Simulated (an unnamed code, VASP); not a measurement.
# Two plane-wave programs on Si2Mo

```
CELL_PARAMETERS angstrom
4.50966 0.00000 0.00000
2.25316 3.90645 0.00000
0.00000 0.00000 23.02270
ATOMIC_POSITIONS crystal
Mo 0.00000 0.00000 0.30589
Mo 0.50000 0.50000 0.40192
Mo 0.00000 0.00000 0.50000
Mo 0.50000 0.50000 0.59807
Mo 0.00000 0.00000 0.69410
Si 0.66327 0.66327 0.30214
Si 0.33673 0.33673 0.30214
Si 0.16474 0.16474 0.40023
Si 0.83526 0.83526 0.40023
Si 0.66637 0.66637 0.50000
Si 0.33363 0.33363 0.50000
Si 0.16474 0.16474 0.59977
Si 0.83526 0.83526 0.59977
Si 0.66327 0.66327 0.69786
Si 0.33673 0.33673 0.69786
```

Alike in both runs: functional PBE; k mesh 10 × 10 × 1; occupations methfessel-paxton of order 1, width 0.1 eV; no spin polarisation.

The unnamed code relaxed the structure, and its values are those at the end. VASP's run is a single point on that final structure, the one shown.

|  | VASP | unnamed code |
| --- | --- | --- |
| version | VASP 6.6.1 | unnamed code |
| potentials or method | VASP PAW PBE potentials, release 64 (Mo_sv, Si) | scalar-relativistic, plane waves, PAW |
| plane-wave cutoff (eV) | 400 | 420 |
| valence electrons in the cell | 110 | 110 |

|  | VASP | unnamed code | unnamed code less VASP |
| --- | --- | --- | --- |
| gap on the k mesh at the Fermi level (eV) | none | none | - |
| rms of the force components (eV/Å) | 0.005 | 0.000 | -0.0046 |

A gap of «none» marks a metal or a gap that the smearing closes. The unnamed code's warnings: xc potential rough in thin density.

Cost of the runs:

|  | unnamed code | VASP |
| --- | --- | --- |
| wall time | 74 s | not given |
| run on | 4 threads | 1 core |
| processor | Intel Xeon 6975P-C (Granite Rapids) | Intel Xeon 8259CL |
| launch command | `dft run input.yaml --threads 4 --pin off --max-ram 12288MiB --backend cpu --events-out ev --progress --plain --runs-dir out` | `mpirun -np 1 vasp_std > vasp.out` |

Each time is that of a single run on a host shared with other jobs, which can slow it. The unnamed code's time covers its whole relaxation, of 5 steps. The unnamed code was a development build.
